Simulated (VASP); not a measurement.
Ge2W3: relaxation of cell and atoms with PBE

Crystal: Ge2W3.

```xyz
5
Lattice="2.2976 1.3265 4.3942 -2.2976 1.3265 4.3942 0.0000 -2.6530 4.3942" Properties=species:S:1:pos:R:3 pbc="T T T"
Ge    0.0000    0.0000    2.6344
Ge    0.0000    0.0000   10.5481
W     0.0000    0.0000    7.9183
W     0.0000    0.0000    5.2642
W     0.0000    0.0000    0.0000
```

The cell was generated, and may not be a known phase.

```yaml
Program: VASP 6.6.1
Task: relaxation of cell and atoms
Functional: PBE
Potentials_or_basis: VASP PAW PBE potentials, release 64 (Ge_d, W_sv)
Cutoff: 500 eV
k_mesh: 12 × 12 × 12
Occupations: gaussian, width 0.1 eV
Spin: no spin polarisation
Dipole_correction: no
Further_INCAR_settings: ALGO = Normal; EDIFF = 1e-07; IBRION = 2; EDIFFG = -0.01; NSW = 100; ISIF = 3
```

```json
{
  "Relaxed volume": "16.06 Å³/atom",
  "Relaxed cell": "a = 5.133 Å, b = 5.133 Å, c = 5.133 Å, α = 53.17°, β = 53.17°, γ = 53.17°",
  "Space group after relaxing (to 0.1 Å)": "R-3m (No. 166)",
  "Energy gained by relaxing": "0.0 meV/atom",
  "Ionic steps": "4",
  "Pressure after relaxing": "0.0 GPa",
  "Largest force after relaxing": "0.006 eV/Å",
  "Band gap on the k mesh": "zero (bands 35 and 36 overlap by 0.64 eV)"
}
```

Forces in eV/Å, atoms in the order of the input:
```
Ge   0.000  0.000  0.006
Ge   0.000  0.000 -0.006
W    0.000  0.000  0.005
W    0.000  0.000 -0.005
W    0.000  0.000  0.000
```

Final structure:
```cif
data_structure
_symmetry_space_group_name_H-M 'P 1'
_symmetry_Int_Tables_number 1
_cell_length_a 5.1328
_cell_length_b 5.1328
_cell_length_c 5.1328
_cell_angle_alpha 53.171
_cell_angle_beta 53.171
_cell_angle_gamma 53.171
_cell_volume 80.32
loop_
_atom_site_label
_atom_site_type_symbol
_atom_site_fract_x
_atom_site_fract_y
_atom_site_fract_z
_atom_site_occupancy
Ge1 Ge 0.19988 0.19988 0.19988 1
Ge2 Ge 0.80012 0.80012 0.80012 1
W1 W 0.60052 0.60052 0.60052 1
W2 W 0.39948 0.39948 0.39948 1
W3 W 0.00000 0.00000 0.00000 1
```

Levels at points of the mesh, in eV from the Fermi level:
```
           k point  band 33  band 34  band 35  band 36  band 37  band 38
(0.00, 0.00, 0.00)    -1.98    -0.99    -0.99     1.55     1.55     1.69
(0.50, 0.00, 0.00)    -1.20    -0.70     0.36     0.48     0.70     0.97
(0.50, 0.50, 0.00)    -1.62    -0.58    -0.52     0.22     0.46     1.87
(0.50, 0.50, 0.50)    -1.96    -1.96    -0.30     1.75     1.75     1.99
```

Wall time 41 min on 1 thread of Oxide Virtual Turin-like Processor, with other jobs on the host, peak memory 0.57 GiB.

Caveat: spin-orbit coupling is left out, which moves the levels of the heavy elements.
